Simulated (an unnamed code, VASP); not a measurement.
## One calculation of ZnO, two programs

```xyz
4
Lattice="3.2493 0.0000 0.0000 -1.6247 2.8140 0.0000 0.0000 0.0000 5.2057" Properties=species:S:1:pos:R:3 pbc="T T T"
Zn    1.6247    0.9380    0.0000
Zn    0.0000    1.8760    2.6029
O     0.0000    1.8760    4.5759
O     1.6247    0.9380    1.9730
```

Alike in both runs: functional PBEsol-based global hybrid with a share of 0.25 of exact exchange; k mesh 5 × 5 × 3; occupations fermi-dirac, width 0.05 eV; no spin polarisation.

|  | VASP | unnamed code |
| --- | --- | --- |
| version | VASP 6.6.1 | unnamed code |
| potentials or method | VASP PAW PBE potentials, release 64 (Zn, O) | unnamed-code PAW |
| plane-wave cutoff (eV) | 520 | 420 |
| valence electrons in the cell | 36 | 36 |
| task | single point | band structure |

|  | VASP | unnamed code | unnamed code less VASP |
| --- | --- | --- | --- |
| gap on the k mesh at the Fermi level (eV) | 3.12 | 3.13 | +0.012 |
| least direct gap on the mesh (eV) | 3.12 | 3.13 | +0.012 |
| pressure (GPa) | -3.3 | -4.3 | -1.03 |
| traceless stress, the component that is largest in VASP (GPa) | 0.94 | 0.89 | -0.054 |
| rms of the force components (eV/Å) | 0.043 | 0.041 | -0.0021 |

VASP's potentials were made for PBE, not for PBEsol-based global hybrid. Atom by atom the forces differ by 0.002 eV/Å (rms over components).

The k mesh is coarse, so the values compare programs but aren't converged.

How long it took:

|  | VASP | unnamed code |
| --- | --- | --- |
| wall time | not given | 6.5 min |
| run on | 1 core | 2 threads |
| processor | Intel Xeon 6975P-C (Granite Rapids) | Intel Xeon at 2.5 GHz (Skylake/Cascade Lake) |
| launch command | `mpirun -np 1 vasp_std > vasp.out` | `dft run input.yaml --threads 2 --pin off --max-ram 5632MiB --backend cpu --events-out ev --progress --plain --runs-dir out` |

Each time is that of a single run on a host shared with other jobs, which can slow it. A run may also have computed things that aren't shown. The unnamed code was a development build.
